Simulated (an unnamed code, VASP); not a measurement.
**One calculation of N, two programs**

```
N
1.0
     5.25804    3.03573    4.68723
    -5.25804    3.03573    4.68723
     0.00000   -6.07146    4.68723
N
16
Direct
  0.55172 0.03522 0.71071
  0.96478 0.28929 0.44828
  0.71071 0.55172 0.03522
  0.96090 0.96090 0.96090
  0.53522 0.05172 0.21071
  0.78929 0.46478 0.94828
  0.28929 0.44828 0.96478
  0.03910 0.03910 0.03910
  0.46478 0.94828 0.78929
  0.53910 0.53910 0.53910
  0.44828 0.96478 0.28929
  0.46090 0.46090 0.46090
  0.03522 0.71071 0.55172
  0.94828 0.78929 0.46478
  0.21071 0.53522 0.05172
  0.05172 0.21071 0.53522
```

Alike in both runs: functional PBEsol; k mesh 3 × 3 × 3; occupations gaussian, width 0.02 eV; no spin polarisation.

The unnamed code relaxed the structure, and its values are those at the end. VASP's run is a single point on that final structure, the one shown.

```csv
,VASP,unnamed code
version,VASP 6.6.1,unnamed code
potentials or method,"VASP PAW PBE potentials, release 64 (N)","scalar-relativistic, plane waves, PAW"
plane-wave cutoff (eV),520,420
valence electrons in the cell,80,80
```

|  | VASP | unnamed code | unnamed code less VASP |
| --- | --- | --- | --- |
| gap on the k mesh at the Fermi level (eV) | 7.68 | 7.72 | +0.046 |
| least direct gap on the mesh (eV) | 7.68 | 7.72 | +0.046 |
| pressure (GPa) | 1.8 | 0.0 | -1.76 |
| rms of the force components (eV/Å) | 1.084 | 0.003 | -1.0809 |

VASP's potentials were made for PBE, not for PBEsol. One of these differences is far larger than is usual between the two programs; its cause wasn't traced. The functional is the same, so the differences come from potentials, cutoffs and numerics.

Noted on VASP's run: the standard files for N, O and F lose accuracy on very short bonds.
